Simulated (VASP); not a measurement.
Wanted: the native input for a VASP 6.6.1 run.

```yaml
Task: relaxation of the atoms
Functional: PBE
Potentials_or_basis: VASP PAW PBE potentials, release 64 (C, Hf_pv, O)
Cutoff: 520 eV
k_mesh: 3 × 3 × 3
Occupations: fermi-dirac, width 0.01 eV
Spin: no spin polarisation
Dipole_correction: no
Further_INCAR_settings: ALGO = Normal; EDIFF = 1e-07; IBRION = 2; EDIFFG = -0.03; NSW = 60
```

The structure of Hf7CO16 (a cell with a defect) lies in POSCAR:

```
Hf7CO16
1.0
    0.0000000000      5.1150000000      5.1150000000
    5.1150000000      0.0000000000      5.1150000000
    5.1150000000      5.1150000000      0.0000000000
C Hf O
1 7 16
Direct
    0.0000000000      0.0000000000      0.0000000000
    0.0000000000      0.0000000000      0.5000000000
    0.0000000000      0.5000000000      0.0000000000
    0.0000000000      0.5000000000      0.5000000000
    0.5000000000      0.0000000000      0.0000000000
    0.5000000000      0.0000000000      0.5000000000
    0.5000000000      0.5000000000      0.0000000000
    0.5000000000      0.5000000000      0.5000000000
    0.1250000000      0.1250000000      0.1250000000
    0.1250000000      0.1250000000      0.6250000000
    0.1250000000      0.6250000000      0.1250000000
    0.1250000000      0.6250000000      0.6250000000
    0.6250000000      0.1250000000      0.1250000000
    0.6250000000      0.1250000000      0.6250000000
    0.6250000000      0.6250000000      0.1250000000
    0.6250000000      0.6250000000      0.6250000000
    0.3750000000      0.3750000000      0.3750000000
    0.3750000000      0.3750000000      0.8750000000
    0.3750000000      0.8750000000      0.3750000000
    0.3750000000      0.8750000000      0.8750000000
    0.8750000000      0.3750000000      0.3750000000
    0.8750000000      0.3750000000      0.8750000000
    0.8750000000      0.8750000000      0.3750000000
    0.8750000000      0.8750000000      0.8750000000
```

These files were run (other wordings do the same):

INCAR

```
PREC = Accurate
ENCUT = 520
EDIFF = 1E-7
ISMEAR = -1
SIGMA = 0.01
LREAL = False
LASPH = True
NELM = 120
ALGO = Normal
ISIF = 2
LWAVE = False
LCHARG = False
GGA = PE
IBRION = 2
NSW = 60
EDIFFG = -0.03
GGA_COMPAT = False
NELMIN = 4
```

KPOINTS

```
regular mesh
0
Gamma
  3 3 3
```

Potentials or basis: VASP PAW PBE potentials, release 64 (C, Hf_pv, O).

The run is started by

```bash
$ cat potpaw_PBE.64/C/POTCAR potpaw_PBE.64/Hf_pv/POTCAR potpaw_PBE.64/O/POTCAR > POTCAR
$ mpirun -np 1 vasp_std > vasp.out
```

It gave:

| Property | Result |
| --- | --- |
| Energy gained by relaxing | 10.7 meV/atom |
| Ionic steps | 5 |
| Pressure after relaxing | -5.2 GPa |
| Band gap on the k mesh | zero (bands 85 and 86 overlap by 0.32 eV) |

Caveat: spin-orbit coupling is left out, which moves the levels of the heavy elements.

Run time: 14 min on 1 thread of Intel(R) Xeon(R) Platinum 8259CL CPU @ 2.50GHz (Skylake/Cascade Lake) (shared host), peak memory 0.47 GiB.
